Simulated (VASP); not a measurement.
# CdSe (P6_3mc) in VASP: relaxation of cell and atoms with LDA

Aim: the relaxation of cell and atoms of CdSe with LDA.

Program: VASP 6.6.1. These are calculated values, not measurements. Logs are shortened: lines on timing, memory, paths and dates and some standing lists are left out, and cuts for length are marked.

### 1 The cell of the first run

It takes space group P6_3mc (No. 186, hexagonal). Conventional cell: a = 4.247 Å, b = 4.247 Å, c = 6.942 Å, α = 90.00°, β = 90.00°, γ = 120.00°. Within 3.4 Å of Cd (site symmetry 3m) lie 4 Se at 2.60 to 2.61 Å. Within 3.4 Å of Se (site symmetry 3m) lie 4 Cd at 2.60 to 2.61 Å.

### 2 Relaxation of cell and atoms, LDA

INCAR

```
PREC = Accurate ; ENCUT = 600
EDIFF = 1E-6 ; ISMEAR = 0
SIGMA = 0.01 ; LREAL = False
LASPH = True ; NELM = 100
ALGO = Normal ; ISIF = 3
LWAVE = False ; LCHARG = False
GGA = CA ; IBRION = 2
NSW = 80 ; EDIFFG = -0.001
```

KPOINTS

```
regular mesh
0
Gamma
  12 12 6
```

POSCAR

```
CdSe
1.0
    4.2469054992      0.0000000000      0.0000000000
   -2.1234527496      3.6779280498      0.0000000000
    0.0000000000      0.0000000000      6.9424117825
Cd Se
2 2
Direct
    0.3333333333      0.6666666667      0.0048635331
    0.6666666667      0.3333333333      0.5048635331
    0.3333333333      0.6666666667      0.3801364669
    0.6666666667      0.3333333333      0.8801364669
```

Potentials or basis: VASP PAW LDA potentials, release 64 (Cd, Se).

On the command line:

```
$ cat potpaw_LDA.64/Cd/POTCAR potpaw_LDA.64/Se/POTCAR > POTCAR
$ mpirun -np 1 vasp_std > vasp.out
```

OUTCAR:

```text
PREC = Accurate
   ENCUT = 600
   EDIFF = 1E-6
   ISMEAR = 0
   LREAL = False
   LASPH = True
   NELM = 100
   ISIF = 3
   GGA = CA
   IBRION = 2
   NSW = 80
   EDIFFG = -0.001

 ion  position               nearest neighbor table
   1  0.333  0.667  0.005-   4 2.60   4 2.60   4 2.60   3 2.61
   2  0.667  0.333  0.505-   3 2.60   3 2.60   3 2.60   4 2.61
   3  0.333  0.667  0.380-   2 2.60   2 2.60   2 2.60   1 2.61
   4  0.667  0.333  0.880-   1 2.60   1 2.60   1 2.60   2 2.61

  LATTYP: Found a hexagonal cell.
 ALAT       =     4.2469054992
 C/A-ratio  =     1.6346989081

  Lattice vectors:

 A1 = (   4.2469054992,   0.0000000000,   0.0000000000)
 A2 = (  -2.1234527496,   3.6779280498,   0.0000000000)
 A3 = (   0.0000000000,   0.0000000000,   6.9424117825)

Analysis of symmetry for initial positions (statically):
=====================================================================
 Subroutine PRICEL returns:
 Original cell was already a primitive cell.

 Routine SETGRP: Setting up the symmetry group for a
 hexagonal supercell.

 Subroutine GETGRP returns: Found 12 space group operations
 (whereof  6 operations were pure point group operations)
 out of a pool of 24 trial point group operations.

The static configuration has the point symmetry C_3v.
 The point group associated with its full space group is C_6v.

Analysis of symmetry for dynamics (positions and initial velocities):
=====================================================================
 Subroutine PRICEL returns:
 Original cell was already a primitive cell.

 Routine SETGRP: Setting up the symmetry group for a
 hexagonal supercell.

 Subroutine GETGRP returns: Found 12 space group operations
 (whereof  6 operations were pure point group operations)
 out of a pool of 24 trial point group operations.

The dynamic configuration has the point symmetry C_3v.
 The point group associated with its full space group is C_6v.

 Subroutine INISYM returns: Found 12 space group operations
 (whereof  6 operations are pure point group operations),
 and found     1 'primitive' translations

----------------------------------------------------------------------------------------

                                     Primitive cell

  volume of cell :     108.4392

  direct lattice vectors                    reciprocal lattice vectors
     4.246905499  0.000000000  0.000000000     0.235465564  0.135946107  0.000000000
    -2.123452750  3.677928050  0.000000000     0.000000000  0.271892214  0.000000000
     0.000000000  0.000000000  6.942411782     0.000000000  0.000000000  0.144042162

  length of vectors
     4.246905499  4.246905499  6.942411782     0.271892214  0.271892214  0.144042162

  position of ions in fractional coordinates (direct lattice)
     0.333333333  0.666666667  0.004863533
     0.666666667  0.333333333  0.504863533
     0.333333333  0.666666667  0.380136467
     0.666666667  0.333333333  0.880136467

  ion indices of the primitive-cell ions
   primitive index   ion index
                 1           1
                 2           2
                 3           3
                 4           4

----------------------------------------------------------------------------------------

 KPOINTS: regular mesh

Automatic generation of k-mesh.
 Grid dimensions read from file:
 generate k-points for:   12   12    6

 Generating k-lattice:

  Cartesian coordinates                     Fractional coordinates (reciprocal lattice)
     0.019622130  0.011328842  0.000000000     0.083333333  0.000000000  0.000000000
     0.000000000  0.022657684  0.000000000     0.000000000  0.083333333  0.000000000
     0.000000000  0.000000000  0.024007027     0.000000000  0.000000000  0.166666667

  Length of vectors
     0.022657684  0.022657684  0.024007027

  Shift w.r.t. Gamma in fractional coordinates (k-lattice)
     0.000000000  0.000000000  0.000000000

 Subroutine IBZKPT returns following result:
 ===========================================

 Found     76 irreducible k-points:

 Following reciprocal coordinates:
            Coordinates               Weight
  0.000000  0.000000  0.000000      1.000000
  0.083333 -0.000000  0.000000      6.000000
  0.166667 -0.000000  0.000000      6.000000
  0.250000 -0.000000  0.000000      6.000000
  0.333333 -0.000000  0.000000      6.000000
  0.416667 -0.000000  0.000000      6.000000
[... 16 lines left out ...]
  0.250000 -0.000000  0.166667     12.000000
  0.333333 -0.000000  0.166667     12.000000
 [... further k-points ...]
   k-points           NKPTS =     76   k-points in BZ     NKDIM =     76   number of bands    NBANDS=     22
   number of dos      NEDOS =    301   number of ions     NIONS =      4
   total plane-waves  NPLWV =  72576
   dimension x,y,z NGX =    36 NGY =   36 NGZ =   56
   dimension x,y,z NGXF=    72 NGYF=   72 NGZF=  112
   ions per type =               2   2
   NGX,Y,Z   is equivalent  to a cutoff of  14.09, 14.09, 13.41 a.u.
   NGXF,Y,Z  is equivalent  to a cutoff of  28.18, 28.18, 26.82 a.u.
 SYSTEM =  unknown system
   PREC   = accura    normal or accurate (medium, high low for compatibility)
   ISTART =      0    job   : 0-new  1-cont  2-samecut
   ICHARG =      2    charge: 1-file 2-atom 10-const
   ISPIN  =      1    spin polarized calculation?
   LNONCOLLINEAR =      F non collinear calculations
   LSORBIT =      F    spin-orbit coupling
   LASPH  =      T    aspherical Exc in radial PAW
   ENCUT  =  600.0 eV  44.10 Ry    6.64 a.u.   8.48  8.48 13.87*2*pi/ulx,y,z
   NELM   =    100;   NELMIN=  2; NELMDL= -5     # of ELM steps
   EDIFF  = 0.1E-05   stopping-criterion for ELM
   LREAL  =      F    real-space projection
   EDIFFG = -.1E-02   stopping-criterion for IOM
   NSW    =     80    number of steps for IOM
   IBRION =      2    ionic relax: 0-MD 1-quasi-New 2-CG
   NFREE  =      1    steps in history (QN), initial steepest desc. (CG)
   ISIF   =      3    stress and relaxation
   ISYM   =      2    0-nonsym 1-usesym 2-fastsym
   POTIM  = 0.5000    time-step for ionic-motion
   TEBEG  =    0.0;   TEEND  =   0.0 temperature during run
   PSTRESS=    0.0 pullay stress
   NELECT =      36.0000    total number of electrons
   NUPDOWN=      -1.0000    fix difference up-down
   EMIN   =  10.00;   EMAX   =-10.00  energy-range for DOS
   EFERMI =   0.00;   METHOD = LEGACY
   ISMEAR =     0;   SIGMA  =   0.01  broadening in eV -4-tet -1-fermi 0-gaus
   EFERMI_NEDOS =   21; number of points for ismear=-14 and -15
   IALGO  =     38    algorithm
   IMIX   =      4    mixing-type and parameters
     AMIX     =   0.40;   BMIX     =  1.00
     AMIX_MAG =   1.60;   BMIX_MAG =  1.00
  volume/ion in A,a.u.               =      27.11       182.95
  Fermi-wavevector in a.u.,A,eV,Ry     =   1.133566  2.142130 17.483114  1.284973
  Thomas-Fermi vector in A             =   2.270269
   LORBIT       =      0    0 simple, 1 ext, 2 COOP (PROOUT), +10 PAW based schemes
   GGA     = CA    functional components
   LHFCALC =     F    Hartree Fock is set to
   AEXX    =    0.0000 exact exchange contribution
   IVDW    =     0    specifies the selected vdW correction
   LEPSILON=     F    determine dielectric tensor
   LRPA    =     F    only Hartree local field effects (RPA)
 conjugate gradient relaxation of ions
 non-spin polarized calculation
 Gauss-broadening in eV      SIGMA  =   0.01
  energy-cutoff  :      600.00
  volume of cell :      108.44
 maximum number of plane-waves:      3657
 NGX is ok and might be reduce to    36

--------------------------------------- Ionic step        1  -------------------------------------------

 number of electron      35.9999991 magnetization

 Free energy of the ion-electron system (eV)
  ---------------------------------------------------
  ext. energy  EPLUGINS =         0.00000000
  ---------------------------------------------------
  free energy    TOTEN  =       -13.51850708 eV

  energy without entropy =      -13.51850708  energy(sigma->0) =      -13.51850708

------------------------ aborting loop because EDIFF is reached ----------------------------------------

  FORCE on cell =-STRESS in cart. coord.  units (eV):
  Direction    XX          YY          ZZ          XY          YZ          ZX
  --------------------------------------------------------------------------------------
  -------------------------------------------------------------------------------------
  Total        0.3139231      0.3139231      0.3097484      0.0000000      0.0000000      0.0000000
  in kB        4.6381813      4.6381813      4.5765000      0.0000000      0.0000000      0.0000000
  external PRESSURE =       4.6176209 kB  Pullay stress =       0.0000000 kB
[... 99 lines left out ...]
  energy  without entropy=      -13.5197164617  energy(sigma->0) =      -13.51971646

--------------------------------------- Ionic step        4  -------------------------------------------

 number of electron      35.9999991 magnetization

 Free energy of the ion-electron system (eV)
  ---------------------------------------------------
  ext. energy  EPLUGINS =         0.00000000
  ---------------------------------------------------
  free energy    TOTEN  =       -13.51971595 eV

  energy without entropy =      -13.51971595  energy(sigma->0) =      -13.51971595

 E-fermi :   1.1167     XC(G=0):  -9.4146

 val. band max:        1.0620337694   @ k =   0.0000   0.0000   0.0000
 cond. band min:       1.5407438822   @ k =   0.0000   0.0000   0.0000
 fundamental gap:      0.4787101129
 Fermi energy:         1.1167354447

 k-point     1 :       0.0000    0.0000    0.0000
  band No.  band energies     occupation
      1     -11.7642      2.00000
      2     -11.3532      2.00000
      3      -6.9942      2.00000
      4      -6.9846      2.00000
      5      -6.9846      2.00000
      6      -6.9105      2.00000
[... 574 lines left out ...]
      6      -6.7848      2.00000
[... 14 lines left out ...]
     21       6.1347      0.00000
     22       6.4028      0.00000

 [... further k-points ...]

------------------------ aborting loop because EDIFF is reached ----------------------------------------

  FORCE on cell =-STRESS in cart. coord.  units (eV):
  Direction    XX          YY          ZZ          XY          YZ          ZX
  --------------------------------------------------------------------------------------
  -------------------------------------------------------------------------------------
  Total        0.0029727      0.0029727      0.0026731      0.0000000      0.0000000      0.0000000
  in kB        0.0435866      0.0435866      0.0391946      0.0000000      0.0000000      0.0000000
  external PRESSURE =       0.0421226 kB  Pullay stress =       0.0000000 kB
[... 19 lines left out ...]
  FREE ENERGIE OF THE ION-ELECTRON SYSTEM (eV)
  ---------------------------------------------------
  free  energy   TOTEN  =       -13.5197159541 eV

  energy  without entropy=      -13.5197159541  energy(sigma->0) =      -13.51971595

 reached required accuracy - stopping structural energy minimisation
```

Run time: 7.4 min. Hardware: 1 thread of Intel Xeon 8259CL, shared host; peak memory 0.36 GiB.

Results:

```yaml
Free_energy: -13.5197 eV
Relaxed_volume: 27.32 Å³/atom
Relaxed_cell: a = 4.258 Å, b = 4.258 Å, c = 6.960 Å, α = 90.00°, β = 90.00°, γ = 120.00°
Space_group_after_relaxing_to_0.1_Å: P6_3mc (No. 186)
Energy_gained_by_relaxing: 0.3 meV/atom
Ionic_steps: 4
Pressure_after_relaxing: 0.0 GPa
Band_gap_on_the_k_mesh: 0.48 eV
```

The path:
| step | energy change (eV) | largest force (eV/Å) | pressure (GPa) | volume (Å³) |
| --- | --- | --- | --- | --- |
| 1 | 0.0000 | 0.0017 | 0.46 | 108.44 |
| 2 | -0.0010 | 0.0012 | -0.20 | 109.67 |
| 3 | -0.0012 | 0.0005 | -0.01 | 109.29 |
| 4 | -0.0012 | 0.0005 | 0.00 | 109.27 |

Final structure:
```
CELL_PARAMETERS angstrom
4.25779 0.00000 0.00000
-2.12890 3.68736 0.00000
0.00000 0.00000 6.95997
ATOMIC_POSITIONS crystal
Cd 0.33333 0.66667 0.00487
Cd 0.66667 0.33333 0.50487
Se 0.33333 0.66667 0.38013
Se 0.66667 0.33333 0.88013
```

Caveat: semilocal functionals underestimate gaps, and a narrow one can read as zero.
